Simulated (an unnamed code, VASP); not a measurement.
Pd in VASP and in the unnamed code

```
Pd
1.0
     0.00000    1.89518    1.89518
     1.89518    0.00000    1.89518
     1.89518    1.89518    0.00000
Pd
1
Direct
  0.00000 0.00000 0.00000
```

Alike in both runs: task single point; functional LDA; k mesh 23 × 23 × 23; occupations fermi-dirac, width 0.1 eV; no spin polarisation.

```csv
,VASP,unnamed code
version,VASP 6.6.1,unnamed code
potentials or method,"VASP PAW LDA potentials, release 64 (Pd), cutoff 520 eV","plane waves (420 eV) with PAW, scalar-relativistic"
valence electrons in the cell,10,18
```

```csv
,VASP,unnamed code,unnamed code less VASP
pressure (GPa),10.4,10.0,-0.30
```

LDA's correlation is that of Perdew and Zunger in VASP and of Perdew and Wang (1992) in the unnamed code. VASP's potentials hold 10 valence electrons a cell and the unnamed code's 18, so a difference there can come from the potentials and not from the codes.
